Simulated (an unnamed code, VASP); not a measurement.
# Al2Cu: VASP beside the unnamed code

```
CELL_PARAMETERS angstrom
4.10518 0.00000 0.00000
0.00000 4.10518 0.00000
0.00000 0.00000 2.89131
ATOMIC_POSITIONS crystal
Al 0.50000 0.00000 0.50000
Al 0.00000 0.50000 0.50000
Cu 0.00000 0.00000 0.00000
```

Alike in both runs: task single point; functional PBE; k mesh 10 × 10 × 14; occupations fermi-dirac, width 0.2 eV; no spin polarisation.

|  | VASP | unnamed code |
| --- | --- | --- |
| version | VASP 6.6.1 | unnamed code |
| potentials or method | VASP PAW PBE potentials, release 64 (Al, Cu) | scalar-relativistic, plane waves, PAW |
| plane-wave cutoff (eV) | 520 | 420 |
| valence electrons in the cell | 17 | 25 |

```csv
,VASP,unnamed code,unnamed code less VASP
gap on the k mesh at the Fermi level (eV),none,none,-
pressure (GPa),0.9,0.8,-0.12
"traceless stress, the component that is largest in VASP (GPa)",-0.51,-0.50,+0.002
```

A gap of «none» marks a metal or a gap that the smearing closes. VASP's potentials hold 17 valence electrons a cell and the unnamed code's 25, so a difference there can come from the potentials and not from the codes.

How long it took:

- unnamed code: 14 s of wall time on 1 thread of an AMD EPYC (Zen 3), started by `dft run input.yaml --threads 1 --pin off --max-ram 2560MiB --backend cpu --events-out ev --progress --plain --runs-dir out`.

Each run was timed once on a shared host, so it is rough. A time includes anything else that the run computed. The unnamed code was a development build.
